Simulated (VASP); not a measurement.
# H2 in VASP: further runs

H2 is run at these levels: PBEsol; tasks: single point, relaxation of the atoms.

Everything below comes from runs of VASP 6.6.1. Logs are shortened: lines on timing, memory, paths and dates and some standing lists are left out, and cuts for length are marked.

## 1. The cell of the first run

The cell holds a molecule in a box, 2 atoms: a = 9.000 Å, b = 9.500 Å, c = 10.000 Å, α = 90.00°, β = 90.00°, γ = 90.00°.

## 2. Single point, PBEsol

Input file INCAR:

```
SYSTEM = H
  PREC = Accurate
  ENCUT = 400
  EDIFF = 1E-6
  ISMEAR = 1
  SIGMA = 0.02
  LREAL = .FALSE.
  LASPH = .TRUE.
  NELM = 120
  ALGO = Normal
  ISIF = 2
  LWAVE = .FALSE.
  LCHARG = .TRUE.
  GGA = PS
  LELF = .TRUE.
  LVHAR = .TRUE.
  NBANDS = 8
  GGA_COMPAT = .FALSE.
  NELMDL = -8
```

Input file KPOINTS:

```
Automatic mesh
0
G
  1 1 1
  0 0 0
```

Input file POSCAR:

```
H
1.0
    9.0000000000      0.0000000000      0.0000000000
    0.0000000000      9.5000000000      0.0000000000
    0.0000000000      0.0000000000     10.0000000000
H
2
Direct
    0.5000000000      0.5000000000      0.4620894197
    0.5000000000      0.5000000000      0.5379105803
```

Potentials or basis: VASP PAW PBE potentials, release 64 (H).

Run with:

```sh
cat potpaw_PBE.64/H/POTCAR > POTCAR
mpirun -np 1 vasp_gam > vasp.out
```

OUTCAR:

```text
SYSTEM = H
   PREC = Accurate
   ENCUT = 400
   EDIFF = 1E-6
   ISMEAR = 1
   LREAL = .FALSE.
   LASPH = .TRUE.
   NELM = 120
   ISIF = 2
   GGA = PS
   NELMDL = -8

 ion  position               nearest neighbor table
   1  0.500  0.500  0.462-   2 0.76
   2  0.500  0.500  0.538-   1 0.76

  LATTYP: Found a simple orthorhombic cell.
 ALAT       =     9.0000000000
 B/A-ratio  =     1.0555555556
 C/A-ratio  =     1.1111111111

  Lattice vectors:

 A1 = (   9.0000000000,   0.0000000000,   0.0000000000)
 A2 = (   0.0000000000,   9.5000000000,   0.0000000000)
 A3 = (   0.0000000000,   0.0000000000,  10.0000000000)

Analysis of symmetry for initial positions (statically):
=====================================================================
 Subroutine PRICEL returns:
 Original cell was already a primitive cell.

 Routine SETGRP: Setting up the symmetry group for a
 simple orthorhombic supercell.

 Subroutine GETGRP returns: Found  8 space group operations
 (whereof  8 operations were pure point group operations)
 out of a pool of  8 trial point group operations.

The static configuration has the point symmetry D_2h.

Analysis of symmetry for dynamics (positions and initial velocities):
=====================================================================
 Subroutine PRICEL returns:
 Original cell was already a primitive cell.

 Routine SETGRP: Setting up the symmetry group for a
 simple orthorhombic supercell.

 Subroutine GETGRP returns: Found  8 space group operations
 (whereof  8 operations were pure point group operations)
 out of a pool of  8 trial point group operations.

The dynamic configuration has the point symmetry D_2h.

 Subroutine INISYM returns: Found  8 space group operations
 (whereof  8 operations are pure point group operations),
 and found     1 'primitive' translations

----------------------------------------------------------------------------------------

                                     Primitive cell

  volume of cell :     855.0000

  direct lattice vectors                    reciprocal lattice vectors
     9.000000000  0.000000000  0.000000000     0.111111111  0.000000000  0.000000000
     0.000000000  9.500000000  0.000000000     0.000000000  0.105263158  0.000000000
[... 54 lines left out ...]
   ICHARG =      2    charge: 1-file 2-atom 10-const
   ISPIN  =      1    spin polarized calculation?
   LNONCOLLINEAR =      F non collinear calculations
   LSORBIT =      F    spin-orbit coupling
   LASPH  =      T    aspherical Exc in radial PAW
   ENCUT  =  400.0 eV  29.40 Ry    5.42 a.u.  14.68 15.49 16.31*2*pi/ulx,y,z
   NELM   =    120;   NELMIN=  2; NELMDL= -8     # of ELM steps
   EDIFF  = 0.1E-05   stopping-criterion for ELM
   LREAL  =      F    real-space projection
   EDIFFG = 0.1E-04   stopping-criterion for IOM
   NSW    =      0    number of steps for IOM
   IBRION =     -1    ionic relax: 0-MD 1-quasi-New 2-CG
   NFREE  =      0    steps in history (QN), initial steepest desc. (CG)
   ISIF   =      2    stress and relaxation
   ISYM   =      2    0-nonsym 1-usesym 2-fastsym
   POTIM  = 0.5000    time-step for ionic-motion
   TEBEG  =    0.0;   TEEND  =   0.0 temperature during run
   PSTRESS=    0.0 pullay stress
   NELECT =       2.0000    total number of electrons
   NUPDOWN=      -1.0000    fix difference up-down
   EMIN   =  10.00;   EMAX   =-10.00  energy-range for DOS
   EFERMI =   0.00;   METHOD = LEGACY
   ISMEAR =     1;   SIGMA  =   0.02  broadening in eV -4-tet -1-fermi 0-gaus
   EFERMI_NEDOS =   21; number of points for ismear=-14 and -15
   IALGO  =     38    algorithm
   IMIX   =      4    mixing-type and parameters
     AMIX     =   0.40;   BMIX     =  1.00
     AMIX_MAG =   1.60;   BMIX_MAG =  1.00
  volume/ion in A,a.u.               =     427.50      2884.91
  Fermi-wavevector in a.u.,A,eV,Ry     =   0.217318  0.410672  0.642565  0.047227
  Thomas-Fermi vector in A             =   0.994036
   LORBIT       =      0    0 simple, 1 ext, 2 COOP (PROOUT), +10 PAW based schemes
   GGA     = PS    functional components
   LHFCALC =     F    Hartree Fock is set to
   AEXX    =    0.0000 exact exchange contribution
   IVDW    =     0    specifies the selected vdW correction
   LEPSILON=     F    determine dielectric tensor
   LRPA    =     F    only Hartree local field effects (RPA)
 non-spin polarized calculation
 Methfessel and Paxton  Order N= 1 SIGMA  =   0.02
  energy-cutoff  :      400.00
  volume of cell :      855.00
 maximum number of plane-waves:      7758
 NGX is ok and might be reduce to    60
   NGX = 29   NGY = 31   NGZ = 33

 number of electron       1.9999998 magnetization

 Free energy of the ion-electron system (eV)
  ---------------------------------------------------
  ext. energy  EPLUGINS =         0.00000000
  ---------------------------------------------------
  free energy    TOTEN  =        -6.50238949 eV

  energy without entropy =       -6.50354907  energy(sigma->0) =       -6.50277602

 E-fermi : -10.0844     XC(G=0):  -0.4284

 val. band max:      -10.1011894189   @ k =   0.0000   0.0000   0.0000
 cond. band min:      -0.1690245200   @ k =   0.0000   0.0000   0.0000
 fundamental gap:      9.9321648989
 Fermi energy:       -10.0843517745

 k-point     1 :       0.0000    0.0000    0.0000
  band No.  band energies     occupation
      1     -10.1012      2.00000
      2      -0.1690      0.00000
      3       0.4244      0.00000
      4       1.0747      0.00000
      5       1.2075      0.00000
      6       1.3626      0.00000
      7       1.5294      0.00000
      8       1.7251      0.00000

------------------------ aborting loop because EDIFF is reached ----------------------------------------

  FORCE on cell =-STRESS in cart. coord.  units (eV):
  Direction    XX          YY          ZZ          XY          YZ          ZX
  --------------------------------------------------------------------------------------
  -------------------------------------------------------------------------------------
  Total       -0.1132084     -0.1107629     -0.1221650      0.0000000      0.0000000      0.0000000
  in kB       -0.2121402     -0.2075577     -0.2289241      0.0000000      0.0000000      0.0000000
  external PRESSURE =      -0.2162073 kB  Pullay stress =       0.0000000 kB

 VOLUME and BASIS-vectors are now :
 -----------------------------------------------------------------------------
  energy-cutoff  :      400.00
  volume of cell :      855.00
      direct lattice vectors                 reciprocal lattice vectors
     9.000000000  0.000000000  0.000000000     0.111111111  0.000000000  0.000000000
     0.000000000  9.500000000  0.000000000     0.000000000  0.105263158  0.000000000
     0.000000000  0.000000000 10.000000000     0.000000000  0.000000000  0.100000000

 POSITION                                       TOTAL-FORCE (eV/Angst)
 -----------------------------------------------------------------------------------
      4.50000      4.75000      4.62089         0.000000      0.000000     -0.030456
      4.50000      4.75000      5.37911         0.000000      0.000000      0.030456
 -----------------------------------------------------------------------------------
    total drift:                                0.000000      0.000000      0.000000

  FREE ENERGIE OF THE ION-ELECTRON SYSTEM (eV)
  ---------------------------------------------------
  free  energy   TOTEN  =        -6.5023894922 eV

  energy  without entropy=       -6.5035490732  energy(sigma->0) =       -6.50277602
```

stdout:

```text
POSCAR found type information on POSCAR H
 POSCAR found :  1 types and       2 ions
 scaLAPACK will be used
 -----------------------------------------------------------------------------
|                                                                             |
|                                                                             |
|     You enforced a specific xc type in the INCAR file but a different       |
|     I HOPE YOU KNOW WHAT YOU ARE DOING!                                     |
|                                                                             |
 -----------------------------------------------------------------------------

 LDA part: xc-table for (Slater+PW92), standard interpolation
 POSCAR, INCAR and KPOINTS ok, starting setup
 FFT: planning ... GRIDC
 FFT: planning ... GRID_SOFT
 FFT: planning ... GRID
 WAVECAR not read
 entering main loop
```

It took 44 s on 1 thread of Intel Xeon 6975P-C (Granite Rapids), shared host; peak memory 0.5 GiB.

What came out:

* Free energy: -6.5024 eV
* Largest force: 0.030 eV/Å
* Gap between the frontier levels: 9.93 eV

Forces in eV/Å, atoms in the order of the input:
```
H    0.000  0.000 -0.030
H    0.000  0.000  0.030
```

Caveat: the PAW data sets were made with another functional, which shifts forces and pressure a little.

## 3. Relaxation of the atoms, PBEsol

Input file INCAR:

```
SYSTEM = H
PREC     = Accurate       ! precision mode
ENCUT    = 450            ! plane-wave cutoff, eV
EDIFF    = 1E-7           ! SCF threshold, eV
ISMEAR   = 1              ! smearing method
SIGMA    = 0.02           ! smearing width, eV
LREAL    = .False.        ! projectors in reciprocal space
LASPH    = .True.         ! aspherical terms in the spheres
NELM     = 120            ! most SCF steps
ALGO     = Normal         ! electronic algorithm
ISIF     = 2              ! what is computed and relaxed
LWAVE    = .False.        ! write WAVECAR
LCHARG   = .False.        ! write CHGCAR
GGA      = PS             ! functional
IBRION   = 2              ! ionic algorithm
NSW      = 80             ! ionic steps
EDIFFG   = -0.01          ! ionic threshold
GGA_COMPAT= .False.      
NELMIN   = 4            
NELMDL   = -8
```

Input file KPOINTS:

```
regular mesh
0
Gamma
  1 1 1
  0 0 0
```

Input file POSCAR:

```
H
1.0
    9.0000000000      0.0000000000      0.0000000000
    0.0000000000      9.5000000000      0.0000000000
    0.0000000000      0.0000000000     10.0000000000
H
2
Direct
    0.5000000000      0.5000000000      0.4625000000
    0.5000000000      0.5000000000      0.5375000000
```

Potentials or basis: VASP PAW PBE potentials, release 64 (H).

Run with:

```sh
cat potpaw_PBE.64/H/POTCAR > POTCAR
mpirun -np 1 vasp_gam > vasp.out
```

OUTCAR:

```text
SYSTEM = H
   PREC = Accurate
   ENCUT = 450
   EDIFF = 1E-7
   ISMEAR = 1
   LREAL = .False.
   LASPH = .True.
   NELM = 120
   ISIF = 2
   GGA = PS
   IBRION = 2
   NSW = 80
   EDIFFG = -0.01
   NELMIN = 4
   NELMDL = -8

 ion  position               nearest neighbor table
   1  0.500  0.500  0.462-   2 0.75
   2  0.500  0.500  0.538-   1 0.75

  LATTYP: Found a simple orthorhombic cell.
 ALAT       =     9.0000000000
 B/A-ratio  =     1.0555555556
 C/A-ratio  =     1.1111111111

  Lattice vectors:

 A1 = (   9.0000000000,   0.0000000000,   0.0000000000)
 A2 = (   0.0000000000,   9.5000000000,   0.0000000000)
 A3 = (   0.0000000000,   0.0000000000,  10.0000000000)

Analysis of symmetry for initial positions (statically):
=====================================================================
 Subroutine PRICEL returns:
 Original cell was already a primitive cell.

 Routine SETGRP: Setting up the symmetry group for a
 simple orthorhombic supercell.

 Subroutine GETGRP returns: Found  8 space group operations
 (whereof  8 operations were pure point group operations)
 out of a pool of  8 trial point group operations.

[... 141 lines left out ...]

------------------------ aborting loop because EDIFF is reached ----------------------------------------

  FORCE on cell =-STRESS in cart. coord.  units (eV):
  Direction    XX          YY          ZZ          XY          YZ          ZX
  --------------------------------------------------------------------------------------
  -------------------------------------------------------------------------------------
  Total       -0.0623397     -0.0622404      0.1425659      0.0000000      0.0000000      0.0000000
  in kB       -0.1168178     -0.1166317      0.2671530      0.0000000      0.0000000      0.0000000
  external PRESSURE =       0.0112345 kB  Pullay stress =       0.0000000 kB
[... 23 lines left out ...]
--------------------------------------- Ionic step        2  -------------------------------------------

 number of electron       1.9999998 magnetization

 E-fermi :  -9.9923     XC(G=0):  -0.4363

 val. band max:      -10.0091239115   @ k =   0.0000   0.0000   0.0000
 cond. band min:      -0.1736890855   @ k =   0.0000   0.0000   0.0000
 fundamental gap:      9.8354348260
 Fermi energy:        -9.9922862672

 k-point     1 :       0.0000    0.0000    0.0000
  band No.  band energies     occupation
      1     -10.0091      2.00000
      2      -0.1737      0.00000
      3       0.3588      0.00000
      4       1.0630      0.00000
      5       1.1961      0.00000
[... 33 lines left out ...]
--------------------------------------- Ionic step        3  -------------------------------------------

 number of electron       1.9999999 magnetization

 Free energy of the ion-electron system (eV)
  ---------------------------------------------------
  ext. energy  EPLUGINS =         0.00000000
  ---------------------------------------------------
  free energy    TOTEN  =        -6.50877903 eV

  energy without entropy =       -6.50993862  energy(sigma->0) =       -6.50916556

 E-fermi : -10.0844     XC(G=0):  -0.4253

 val. band max:      -10.1012390295   @ k =   0.0000   0.0000   0.0000
 cond. band min:      -0.1662214814   @ k =   0.0000   0.0000   0.0000
 fundamental gap:      9.9350175482
 Fermi energy:       -10.0844013852

 k-point     1 :       0.0000    0.0000    0.0000
  band No.  band energies     occupation
      1     -10.1012      2.00000
      2      -0.1662      0.00000
      3       0.4226      0.00000
      4       1.0743      0.00000
      5       1.2074      0.00000
[... 27 lines left out ...]
  FREE ENERGIE OF THE ION-ELECTRON SYSTEM (eV)
  ---------------------------------------------------
  free  energy   TOTEN  =        -6.5087790346 eV

  energy  without entropy=       -6.5099386157  energy(sigma->0) =       -6.50916556

 reached required accuracy - stopping structural energy minimisation
```

OSZICAR:

```text
N       E                     dE             d eps       ncg     rms          rms(c)
DAV:   1    -0.432741424907E+01   -0.43274E+01   -0.52702E+02    15   0.183E+02
DAV:   2    -0.714463507790E+01   -0.28172E+01   -0.28172E+01    20   0.360E+01
DAV:   3    -0.714779850480E+01   -0.31634E-02   -0.31634E-02    10   0.139E+00
[... 39 lines left out ...]
DAV:   7    -0.650877310339E+01   -0.52776E-05   -0.20894E-07    10   0.161E-03    0.156E-04
DAV:   8    -0.650877742686E+01   -0.43235E-05   -0.16808E-07    10   0.153E-03    0.965E-05
DAV:   9    -0.650877837123E+01   -0.94438E-06   -0.15967E-08    10   0.518E-04    0.776E-05
DAV:  10    -0.650877896392E+01   -0.59269E-06   -0.14898E-08    10   0.446E-04    0.141E-05
DAV:  11    -0.650877903463E+01   -0.70711E-07   -0.11445E-09    10   0.132E-04
   3 F= -.65087790E+01 E0= -.65091656E+01  d E =-.129184E-02
```

CONTCAR:

```text
H
   1.00000000000000
     9.0000000000000000    0.0000000000000000    0.0000000000000000
     0.0000000000000000    9.5000000000000000    0.0000000000000000
     0.0000000000000000    0.0000000000000000   10.0000000000000000
  H
     2
Direct
     0.5000000000000000    0.5000000000000000    0.4620619905607585
     0.5000000000000000    0.5000000000000000    0.5379380094392414

  0.00000000E+00  0.00000000E+00  0.00000000E+00
  0.00000000E+00  0.00000000E+00  0.00000000E+00
```

It took 99 s on 1 thread of Intel Xeon 6975P-C (Granite Rapids), shared host; peak memory 0.6 GiB.

Results:

| Quantity | Value |
| --- | --- |
| Free energy | -6.5088 eV |
| Energy gained by relaxing | 0.6 meV/atom |
| Ionic steps | 3 |
| Gap between the frontier levels | 9.94 eV |

Step by step:
```tsv
step	energy change (eV)	largest force (eV/Å)	pressure (GPa)
1	0.0000	0.2979	0.00
2	0.0050	0.6211	-0.04
3	-0.0013	0.0002	-0.01
```

Final structure:
```cif
data_structure
_symmetry_space_group_name_H-M 'P 1'
_symmetry_Int_Tables_number 1
_cell_length_a 9.0000
_cell_length_b 9.5000
_cell_length_c 10.0000
_cell_angle_alpha 90.000
_cell_angle_beta 90.000
_cell_angle_gamma 90.000
_cell_volume 855.00
loop_
_atom_site_label
_atom_site_type_symbol
_atom_site_fract_x
_atom_site_fract_y
_atom_site_fract_z
_atom_site_occupancy
H1 H 0.50000 0.50000 0.46206 1
H2 H 0.50000 0.50000 0.53794 1
```

Caveat: the PAW data sets were made with another functional, which shifts forces and pressure a little.
